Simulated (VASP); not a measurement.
# Si48O (a cell with a defect) in VASP: further runs

Si48O (a cell with a defect) is run at these levels: PBE; tasks: relaxation of the atoms.

Program: VASP 6.6.1. These are calculated values, not measurements. Logs are shortened: lines on timing, memory, paths and dates and some standing lists are left out, and cuts for length are marked.

### Step 1. The cell of the first run

The cell holds a defect, 49 atoms: a = 9.992 Å, b = 9.992 Å, c = 9.992 Å, α = 83.76°, β = 83.76°, γ = 83.76°.

### Step 2. Relaxation of the atoms, PBE, collinear spin (with an interstitial atom)

The input, INCAR:

```
SYSTEM = Si48O
ALGO     = Normal         ! electronic algorithm
EDIFF    = 1E-6           ! SCF threshold, eV
EDIFFG   = -0.025         ! ionic threshold
ENCUT    = 520            ! plane-wave cutoff, eV
GGA      = PE             ! functional
IBRION   = 2              ! ionic algorithm
ISIF     = 2              ! what is computed and relaxed
ISMEAR   = 0              ! smearing method
ISPIN    = 2              ! spin polarisation
LASPH    = .TRUE.         ! aspherical terms in the spheres
LCHARG   = .FALSE.        ! write CHGCAR
LORBIT   = 11             ! projections on sites
LREAL    = Auto         
LUSENCCL = .FALSE.      
LWAVE    = .FALSE.        ! write WAVECAR
MAGMOM   = 0 0 0 0 0 0 0 0.077 0.077 0 0.077 0 0 0 0 0 0 0 0 0.077 0 0.077 0.077 0 0 0 0 0 0 0 0 0.077 0.077 0 0.077 0 0.077 0 0.077 0 0 0 0.077 0 0 0 0 0 0.077 ! initial moments
NELECT   = 197.0        
NELM     = 150            ! most SCF steps
NSW      = 65             ! ionic steps
PREC     = Accurate       ! precision mode
SIGMA    = 0.02           ! smearing width, eV
```

The input, KPOINTS:

```
k-points
0
G
  1 1 1
  0 0 0
```

The input, POSCAR:

```
Si48O
1.0
   -3.8512806359      6.6706137355     -6.3650227141
    7.7025612717      0.0000000001     -6.3650227141
   -3.8512806358     -6.6706137355     -6.3650227141
Si O
48 1
Direct
    0.3131130651      0.1434008488      0.4816713961
    0.9791289397      0.3119561687      0.6451657924
    0.6451657924      0.9791289397      0.3119561687
    0.4747186624      0.8135540993      0.6462949876
    0.1434008488      0.4816713961      0.3131130651
    0.8135540993      0.6462949876      0.4747186624
    0.4816713961      0.3131130651      0.1434008488
    0.1325104019      0.9769286902      0.8210901340
    0.8210901340      0.1325104019      0.9769286902
    0.3119561687      0.6451657924      0.9791289397
    0.9769286902      0.8210901340      0.1325104019
    0.6462949876      0.4747186624      0.8135540993
    0.9804946993      0.1487441592      0.3130693436
    0.6445834118      0.3127598917      0.4792291825
    0.3130693436      0.9804946993      0.1487441592
    0.1384704733      0.8121198472      0.4849810664
    0.8121198472      0.4849810664      0.1384704733
    0.4792291825      0.6445834118      0.3127598917
    0.1487441592      0.3130693436      0.9804946993
    0.8094765084      0.9775715534      0.6404929801
    0.4849810664      0.1384704733      0.8121198472
    0.9775715534      0.6404929801      0.8094765084
    0.6404929801      0.8094765084      0.9775715534
    0.3127598917      0.4792291825      0.6445834118
    0.1870383458      0.0197792341      0.3586146709
    0.8542043937      0.1881675409      0.5213771646
    0.5213771646      0.8542043937      0.1881675409
    0.3516619372      0.6899324845      0.5202202683
    0.0197792341      0.3586146709      0.1870383458
    0.6899324845      0.5202202683      0.3516619372
    0.3586146709      0.1870383458      0.0197792341
    0.0122431993      0.8564046432      0.7008229315
    0.7008229315      0.0122431993      0.8564046432
    0.1881675409      0.5213771646      0.8542043937
    0.8564046432      0.7008229315      0.0122431993
    0.5202202683      0.3516619372      0.6899324845
    0.8557617799      0.0238568250      0.1928403532
    0.5205734416      0.1887499216      0.3541041509
    0.1928403532      0.8557617799      0.0238568250
    0.0212134861      0.6948628600      0.3483522669
    0.6948628600      0.3483522669      0.0212134861
    0.3541041509      0.5205734416      0.1887499216
    0.0238568250      0.1928403532      0.8557617799
    0.6845891742      0.8528386340      0.5202639898
    0.3483522669      0.0212134861      0.6948628600
    0.8528386340      0.5202639898      0.6845891742
    0.5202639898      0.6845891742      0.8528386340
    0.1887499216      0.3541041509      0.5205734416
    0.9166666667      0.9166666667      0.9166666667
```

Potentials or basis: VASP PAW PBE potentials, release 64 (Si, O).

Run with:

```console
> cat potpaw_PBE.64/Si/POTCAR potpaw_PBE.64/O/POTCAR > POTCAR
> mpirun -np 1 vasp_gam > vasp.out
```

OUTCAR:

```text
SYSTEM = Si48O
   EDIFF = 1E-6
   EDIFFG = -0.025
   ENCUT = 520
   GGA = PE
   IBRION = 2
   ISIF = 2
   ISMEAR = 0
   ISPIN = 2
   LASPH = .TRUE.
   LORBIT = 11
   LREAL = Auto
   NELECT = 197.0
   NELM = 150
   NSW = 65
   PREC = Accurate

 ion  position               nearest neighbor table
   1  0.313  0.143  0.482-  25 2.37  38 2.37  48 2.37  45 2.38
   2  0.979  0.312  0.645-  46 2.36  43 2.36  26 2.37  48 2.37
   3  0.645  0.979  0.312-  44 2.36  37 2.36  27 2.37  38 2.37
   4  0.475  0.814  0.646-  47 2.37  28 2.37  44 2.37  45 2.38
   5  0.143  0.482  0.313-  29 2.37  48 2.37  42 2.37  40 2.38
   6  0.814  0.646  0.475-  44 2.37  30 2.37  46 2.37  40 2.38
   7  0.482  0.313  0.143-  31 2.37  42 2.37  38 2.37  41 2.38
   8  0.133  0.977  0.821-  32 2.30  39 2.35  43 2.35  49 2.37  45 2.44
   9  0.821  0.133  0.977-  33 2.30  43 2.35  37 2.35  49 2.37  41 2.44
  10  0.312  0.645  0.979-  47 2.36  39 2.36  34 2.37  42 2.37
  11  0.977  0.821  0.133-  35 2.30  37 2.35  39 2.35  49 2.37  40 2.44
  12  0.646  0.475  0.814-  46 2.37  36 2.37  47 2.37  41 2.38
  13  0.980  0.149  0.313-  37 2.35  26 2.36  25 2.37  29 2.37
  14  0.645  0.313  0.479-  26 2.37  30 2.37  36 2.37  38 2.38
  15  0.313  0.980  0.149-  39 2.35  27 2.36  31 2.37  25 2.37
  16  0.138  0.812  0.485-  40 2.37  25 2.38  28 2.38  32 2.44
  17  0.812  0.485  0.138-  41 2.37  29 2.38  30 2.38  35 2.44
[... 16 lines left out ...]
  34  0.188  0.521  0.854-  19 2.36  22 2.36  10 2.37  24 2.37
  35  0.856  0.701  0.012-  11 2.30  22 2.35  23 2.35  49 2.37  17 2.44
  36  0.520  0.352  0.690-  12 2.37  24 2.37  14 2.37  21 2.38
  37  0.856  0.024  0.193-  11 2.35   9 2.35  13 2.35   3 2.36
  38  0.521  0.189  0.354-   3 2.37   1 2.37   7 2.37  14 2.38
  39  0.193  0.856  0.024-   8 2.35  11 2.35  15 2.35  10 2.36
  40  0.021  0.695  0.348-  16 2.37   6 2.38   5 2.38  11 2.44
  41  0.695  0.348  0.021-  17 2.37  12 2.38   7 2.38   9 2.44
  42  0.354  0.521  0.189-  10 2.37   7 2.37   5 2.37  18 2.38
  43  0.024  0.193  0.856-   9 2.35   8 2.35  19 2.35   2 2.36
  44  0.685  0.853  0.520-  20 2.35   3 2.36   6 2.37   4 2.37
  45  0.348  0.021  0.695-  21 2.37   4 2.38   1 2.38   8 2.44
  46  0.853  0.520  0.685-  22 2.35   2 2.36  12 2.37   6 2.37
  47  0.520  0.685  0.853-  23 2.35  10 2.36   4 2.37  12 2.37
  48  0.189  0.354  0.521-   2 2.37   5 2.37   1 2.37  24 2.38
  49  0.917  0.917  0.917-  32 2.37  33 2.37  35 2.37   9 2.37  11 2.37   8 2.37

  LATTYP: Found a trigonal (rhomboedric) cell.
 ALAT       =     9.9921451298
 COS(alpha) =     0.1086585235

  Lattice vectors:

 A1 = (  -3.8512806359,   6.6706137355,  -6.3650227141)
 A2 = (   7.7025612717,   0.0000000001,  -6.3650227141)
 A3 = (  -3.8512806358,  -6.6706137355,  -6.3650227141)

Analysis of symmetry for initial positions (statically):
=====================================================================
 Subroutine PRICEL returns:
 Original cell was already a primitive cell.

 Routine SETGRP: Setting up the symmetry group for a
 trigonal (rhombohedral) supercell.

 Subroutine GETGRP returns: Found  6 space group operations
 (whereof  3 operations were pure point group operations)
 out of a pool of 12 trial point group operations.

The static configuration has the point symmetry C_3 .
 The point group associated with its full space group is D_3 .

Analysis of symmetry for dynamics (positions and initial velocities):
=====================================================================
 Subroutine PRICEL returns:
 Original cell was already a primitive cell.

 Routine SETGRP: Setting up the symmetry group for a
 trigonal (rhombohedral) supercell.

 Subroutine GETGRP returns: Found  6 space group operations
 (whereof  3 operations were pure point group operations)
 out of a pool of 12 trial point group operations.

The dynamic configuration has the point symmetry C_3 .
 The point group associated with its full space group is D_3 .

Analysis of structural, dynamic, and magnetic symmetry:
[... 181 lines left out ...]
   NELM   =    150;   NELMIN=  2; NELMDL= -5     # of ELM steps
   EDIFF  = 0.1E-05   stopping-criterion for ELM
   LREAL  =      T    real-space projection
   EDIFFG = -.3E-01   stopping-criterion for IOM
   NSW    =     65    number of steps for IOM
   IBRION =      2    ionic relax: 0-MD 1-quasi-New 2-CG
   NFREE  =      1    steps in history (QN), initial steepest desc. (CG)
   ISIF   =      2    stress and relaxation
   ISYM   =      2    0-nonsym 1-usesym 2-fastsym
   POTIM  = 0.5000    time-step for ionic-motion
   TEBEG  =    0.0;   TEEND  =   0.0 temperature during run
   PSTRESS=    0.0 pullay stress
   NELECT =     197.0000    total number of electrons
   NUPDOWN=      -1.0000    fix difference up-down
   EMIN   =  10.00;   EMAX   =-10.00  energy-range for DOS
   EFERMI =   0.00;   METHOD = LEGACY
   ISMEAR =     0;   SIGMA  =   0.02  broadening in eV -4-tet -1-fermi 0-gaus
   EFERMI_NEDOS =   21; number of points for ismear=-14 and -15
   IALGO  =     38    algorithm
   IMIX   =      4    mixing-type and parameters
     AMIX     =   0.40;   BMIX     =  1.00
     AMIX_MAG =   1.60;   BMIX_MAG =  1.00
  volume/ion in A,a.u.               =      20.02       135.12
  Fermi-wavevector in a.u.,A,eV,Ry     =   0.958641  1.811570 12.503664  0.918993
  Thomas-Fermi vector in A             =   2.087767
   LORBIT       =     11    0 simple, 1 ext, 2 COOP (PROOUT), +10 PAW based schemes
   GGA     = PE    functional components
   LHFCALC =     F    Hartree Fock is set to
   AEXX    =    0.0000 exact exchange contribution
   IVDW    =     0    specifies the selected vdW correction
   LEPSILON=     F    determine dielectric tensor
   LRPA    =     F    only Hartree local field effects (RPA)
 conjugate gradient relaxation of ions
 spin polarized calculation
 Gauss-broadening in eV      SIGMA  =   0.02
  energy-cutoff  :      520.00
  volume of cell :      981.12
 maximum number of plane-waves:     13212
 NGX is ok and might be reduce to    80

--------------------------------------- Ionic step        1  -------------------------------------------

 number of electron     197.0000004 magnetization       0.9995073

 Free energy of the ion-electron system (eV)
  ---------------------------------------------------
  ext. energy  EPLUGINS =         0.00000000
  ---------------------------------------------------
  free energy    TOTEN  =      -270.59440695 eV

  energy without entropy =     -270.58310965  energy(sigma->0) =     -270.58875830

------------------------ aborting loop because EDIFF is reached ----------------------------------------

  FORCE on cell =-STRESS in cart. coord.  units (eV):
  Direction    XX          YY          ZZ          XY          YZ          ZX
  --------------------------------------------------------------------------------------
  -------------------------------------------------------------------------------------
  Total      -26.6913476    -26.6913476      3.4813177     -0.0000000     -0.0000000      0.0000000
  in kB      -43.5871945    -43.5871945      5.6850211     -0.0000000     -0.0000000      0.0000000
  external PRESSURE =     -27.1631226 kB  Pullay stress =       0.0000000 kB
[... 402 lines left out ...]
--------------------------------------- Ionic step        6  -------------------------------------------

 number of electron     197.0000004 magnetization       0.9995582

 Free energy of the ion-electron system (eV)
  ---------------------------------------------------
  ext. energy  EPLUGINS =         0.00000000
  ---------------------------------------------------
  free energy    TOTEN  =      -270.61160811 eV

  energy without entropy =     -270.60031202  energy(sigma->0) =     -270.60596006

 E-fermi :   5.9515     XC(G=0):  -9.3777

 val. band max:        5.4030643746   @ k =   0.0000   0.0000   0.0000
 cond. band min:       5.9514829938   @ k =   0.0000   0.0000   0.0000
 fundamental gap:      0.5484186192
 Fermi energy:         5.9514790779

 spin component 1

 k-point     1 :       0.0000    0.0000    0.0000
  band No.  band energies     occupation
      1     -11.4411      1.00000
      2      -6.1359      1.00000
      3      -5.0053      1.00000
      4      -5.0053      1.00000
      5      -4.9664      1.00000
      6      -4.8470      1.00000
[... 102 lines left out ...]
    109       7.7204      0.00000
    110       7.7821      0.00000
 Fermi energy:         5.9514790779

 spin component 2

 k-point     1 :       0.0000    0.0000    0.0000
  band No.  band energies     occupation
      1     -11.4431      1.00000
      2      -6.1146      1.00000
      3      -4.9857      1.00000
      4      -4.9857      1.00000
      5      -4.9442      1.00000
      6      -4.8215      1.00000
[... 102 lines left out ...]
    109       7.7361      0.00000
    110       7.7946      0.00000
 [bands above 110 left out]

------------------------ aborting loop because EDIFF is reached ----------------------------------------

  FORCE on cell =-STRESS in cart. coord.  units (eV):
  Direction    XX          YY          ZZ          XY          YZ          ZX
  --------------------------------------------------------------------------------------
  -------------------------------------------------------------------------------------
  Total      -27.7908076    -27.7908076      5.9883992     -0.0000000     -0.0000000     -0.0000000
  in kB      -45.3826218    -45.3826218      9.7791062     -0.0000000     -0.0000000     -0.0000000
  external PRESSURE =     -26.9953792 kB  Pullay stress =       0.0000000 kB
[... 64 lines left out ...]
  FREE ENERGIE OF THE ION-ELECTRON SYSTEM (eV)
  ---------------------------------------------------
  free  energy   TOTEN  =      -270.6116081052 eV

  energy  without entropy=     -270.6003120206  energy(sigma->0) =     -270.60596006

 reached required accuracy - stopping structural energy minimisation

 total charge

# of ion       s       p       d       tot
------------------------------------------
    1        0.748   0.911   0.000   1.659
    2        0.749   0.920   0.000   1.669
    3        0.749   0.920   0.000   1.669
    4        0.748   0.910   0.000   1.658
    5        0.748   0.911   0.000   1.659
    6        0.748   0.910   0.000   1.658
[... 41 lines left out ...]
   48        0.748   0.912   0.000   1.661
   49        1.596   3.311   0.000   4.907
--------------------------------------------------
tot         37.625  46.992   0.000  84.617

 magnetization (x)

# of ion       s       p       d       tot
------------------------------------------
    1        0.000   0.009   0.000   0.009
    2        0.000   0.008   0.000   0.008
    3        0.000   0.008   0.000   0.008
    4        0.000   0.010   0.000   0.011
    5        0.000   0.009   0.000   0.009
    6        0.000   0.010   0.000   0.011
[... 41 lines left out ...]
   48        0.000   0.009   0.000   0.009
   49       -0.000  -0.002   0.000  -0.002
--------------------------------------------------
tot          0.011   0.474   0.000   0.485
```

Wall time 7 min (1 × NVIDIA H100 80GB with 1 thread of Intel Xeon Platinum 8481C at 2.70GHz (Sapphire Rapids), shared host); peak memory 1.8 GiB.

What came out:

```
Free energy                                           : -270.6116 eV
Energy gained by relaxing                             : 0.4 meV/atom
Ionic steps                                           : 6
Largest force after relaxing                          : 0.021 eV/Å
Net moment                                            : 1.00 μB per cell
Valence electrons inside the program's atomic spheres : Si 1.66, 1.67, 1.63, 1.68 (each value once); O 4.91
```

Forces on the atoms (eV/Å):
```
Si   0.001 -0.005 -0.002
Si   0.005  0.005  0.002
Si   0.002 -0.007  0.002
Si   0.005 -0.005 -0.003
Si   0.004  0.003 -0.002
Si   0.002  0.007 -0.003
Si  -0.005  0.002 -0.002
Si  -0.002  0.000  0.008
Si   0.001  0.002  0.008
Si  -0.007  0.002  0.002
Si   0.001 -0.001  0.008
Si  -0.006 -0.002 -0.003
Si   0.001  0.004 -0.009
Si   0.006  0.002 -0.001
Si   0.002 -0.003 -0.009
Si  -0.001 -0.019 -0.008
Si   0.017  0.009 -0.008
Si  -0.001 -0.006 -0.001
Si  -0.004 -0.001 -0.009
Si   0.006  0.000  0.010
Si  -0.016  0.010 -0.008
Si  -0.003  0.005  0.010
Si  -0.003 -0.006  0.010
Si  -0.005  0.004 -0.001
Si  -0.005 -0.005  0.003
Si   0.007  0.002 -0.002
Si  -0.002 -0.007 -0.002
Si  -0.001 -0.005  0.002
Si   0.006 -0.002  0.003
Si   0.005  0.002  0.002
Si  -0.002  0.007  0.003
Si   0.002  0.000 -0.008
Si  -0.001 -0.001 -0.008
Si  -0.005  0.005 -0.002
Si  -0.001  0.002 -0.008
Si  -0.004  0.003  0.002
Si   0.003 -0.006 -0.010
Si   0.001 -0.006  0.001
Si  -0.006  0.000 -0.010
Si   0.016  0.010  0.008
Si  -0.017  0.009  0.008
Si  -0.006  0.002  0.001
Si   0.003  0.005 -0.010
Si  -0.002 -0.003  0.009
Si   0.001 -0.019  0.008
Si   0.004 -0.001  0.009
Si  -0.001  0.004  0.009
Si   0.005  0.004  0.001
O    0.000  0.000  0.000
```

Step by step:
| step | energy change (eV) | largest force (eV/Å) | pressure (GPa) |
| --- | --- | --- | --- |
| 1 | 0.0000 | 0.1732 | -2.72 |
| 2 | -0.0138 | 0.1064 | -2.71 |
| 3 | -0.0150 | 0.0679 | -2.71 |
| 4 | -0.0161 | 0.0333 | -2.70 |
| 5 | -0.0164 | 0.0354 | -2.70 |
| 6 | -0.0172 | 0.0207 | -2.70 |

Final structure:
```xyz
49
Lattice="-3.8513 6.6706 -6.3650 7.7026 0.0000 -6.3650 -3.8513 -6.6706 -6.3650" Properties=species:S:1:pos:R:3 pbc="T T T"
Si   -1.9547   -1.1251   -5.9667
Si   -3.8525    2.2279  -12.3197
Si    3.8556    2.2224  -12.3197
Si    1.9485   -1.1447  -12.3094
Si    1.9518   -1.1303   -5.9667
Si    0.0171    2.2598  -12.3094
Si    0.0030    2.2554   -5.9667
Si    3.8511   -4.6039  -12.2835
Si   -5.9126   -1.0332  -12.2835
Si   -0.0032   -4.4503  -12.3197
Si    2.0615    5.6371  -12.2835
Si   -1.9656   -1.1151  -12.3094
Si   -3.8358    4.4505   -9.1771
Si   -1.9198    1.1048   -9.1395
Si    5.7721    1.0966   -9.1771
Si    3.8537   -2.3120   -9.1320
Si    0.0754    4.4934   -9.1320
Si    1.9167    1.1102   -9.1395
Si   -1.9363   -5.5471   -9.1771
Si    1.9502    1.1290  -15.4450
Si   -3.9291   -2.1814   -9.1320
Si   -1.9528    1.1245  -15.4450
Si    0.0026   -2.2534  -15.4450
Si    0.0031   -2.2151   -9.1395
Si   -1.9485   -1.1447   -3.6032
Si   -3.8481    2.2204   -9.9578
Si    3.8469    2.2224   -9.9578
Si    1.9547   -1.1251   -9.9459
Si    1.9656   -1.1151   -3.6032
Si   -0.0030    2.2554   -9.9459
Si   -0.0171    2.2598   -3.6032
Si    3.8515   -4.6039   -9.9940
Si   -5.9128   -1.0335   -9.9940
Si    0.0012   -4.4427   -9.9578
Si    2.0613    5.6374   -9.9940
Si   -1.9518   -1.1303   -9.9459
Si   -3.8539    4.4172   -6.8326
Si   -1.9167    1.1102   -6.7730
Si    5.7523    1.1290   -6.8326
Si    3.9292   -2.1814   -6.7805
Si   -0.0754    4.4934   -6.7805
Si    1.9198    1.1048   -6.7730
Si   -1.8984   -5.5462   -6.8326
Si    1.9305    1.0967  -13.1005
Si   -3.8537   -2.3120   -6.7805
Si   -1.9150    1.1235  -13.1005
Si   -0.0155   -2.2202  -13.1005
Si   -0.0031   -2.2151   -6.7730
O     0.0000    0.0000  -17.5038
```

Caveat: the k points lie up to 0.64 Å⁻¹ apart; the cell carries a net charge on a neutralising background, which shifts energy and pressure; the cell differs from its parent crystal (with an interstitial atom); the cell is charged against a uniform background, so pressure and absolute levels hang on convention.

(Continued in part 2 of 2.)
